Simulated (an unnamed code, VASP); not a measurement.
**One calculation of NiO2, two programs**

```xyz
3
Lattice="2.8112 0.0000 0.0000 -1.4056 2.4345 0.0000 0.0000 0.0000 29.7663" Properties=species:S:1:pos:R:3 pbc="T T T"
O     1.4056    2.4181   13.9376
O     1.4056    0.7951   15.8288
Ni    0.0000    1.6066   14.8832
```

Alike in both runs: task single point; functional r2SCAN; k mesh 12 × 12 × 1; occupations gaussian, width 0.02 eV; no spin polarisation.

|  | VASP | unnamed code |
| --- | --- | --- |
| version | VASP 6.6.1 | unnamed code |
| potentials or method | VASP PAW PBE potentials, release 64 (O, Ni_sv_GW), cutoff 580 eV | scalar-relativistic, plane waves, PAW |
| valence electrons in the cell | 30 | 30 |

```csv
,VASP,unnamed code,unnamed code less VASP
gap on the k mesh at the Fermi level (eV),1.76,1.78,+0.019
least direct gap on the mesh (eV),1.97,1.99,+0.017
rms of the force components (eV/Å),0.171,0.194,+0.0236
```

VASP's potentials were made for PBE, not for r2SCAN. The unnamed code's warnings: structure snapped to symmetry.

How long it took:

- unnamed code: 8.3 s of wall time on 2 threads of an Intel Xeon 6975P-C (Granite Rapids), started by `dft run input.yaml --threads 2 --pin off --max-ram 5120MiB --backend cpu --events-out ev --progress --plain --runs-dir out`.

Each time is that of a single run on a host shared with other jobs, which can slow it. A time includes anything else that the run computed. The unnamed code was a development build.
